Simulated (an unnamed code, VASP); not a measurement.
## One calculation of Be, two programs

The input INCAR:

```
SYSTEM = Be
PREC = Accurate
ENCUT = 600
EDIFF = 1E-6
ISMEAR = -1
SIGMA = 0.1
LREAL = .FALSE.
LASPH = .TRUE.
NELM = 80
ALGO = Normal
ISIF = 3
LWAVE = .FALSE.
LCHARG = .FALSE.
GGA = B5
ALDAX = 1.0
AGGAX = 1.0
AGGAC = 1.0
ALDAC = 0.0
IBRION = 2
NSW = 80
EDIFFG = -0.01
```

Contents of KPOINTS:

```
regular mesh
0
G
  12 12 12
  0 0 0
```

POSCAR

```
Be
1.0
    0.0000000000      2.2207471934      2.2207471934
    2.2207471934      0.0000000000      2.2207471934
    2.2207471934      2.2207471934      0.0000000000
Be
2
Direct
    0.1250000000      0.1250000000      0.1250000000
    0.8750000000      0.8750000000      0.8750000000
```

Input for the unnamed code:

```yaml
crystal:
  lattice:
    - [0.0, 2.2207471934, 2.2207471934]
    - [2.2207471934, 0.0, 2.2207471934]
    - [2.2207471934, 2.2207471934, 0.0]
  atoms:
    - { symbol: Be, position: [0.125, 0.125, 0.125] }
    - { symbol: Be, position: [0.875, 0.875, 0.875] }
hamiltonian:
  xc: blyp
  pseudopotentials:
    kind: paw
    paw:
      Be: "pseudopotentials/Be.paw"
basis:
  ecutwfc: 420
  fft_grid_basis: typed
kpoints:
  mp_grid: { grid: [12, 12, 12], shift: [0, 0, 0] }
magnetization:
  spin_polarized: false
scf:
  occupations: { method: fermi_dirac, width: 0.1 }
relax:
  max_steps: 60
  f_tol: 0.01
  cell: {}
```

Alike in both runs: task relaxation of cell and atoms; functional BLYP; k mesh 12 × 12 × 12; occupations fermi-dirac, width 0.1 eV; no spin polarisation.

|  | VASP | unnamed code |
| --- | --- | --- |
| version | VASP 6.6.1 | unnamed code |
| potentials or method | VASP PAW PBE potentials, release 64 (Be), cutoff 600 eV | plane waves (420 eV) with PAW, scalar-relativistic |
| valence electrons in the cell | 4 | 4 |

```tsv
	VASP	unnamed code	unnamed code less VASP
relaxed volume (Å³/atom)	15.39	15.36	-0.028
relaxed cell length with the largest relative difference (Å)	3.517	3.515	-0.0021
```

VASP's potentials were made for PBE, not for BLYP.

Noted on VASP's run: the volume moved by over 15 %.
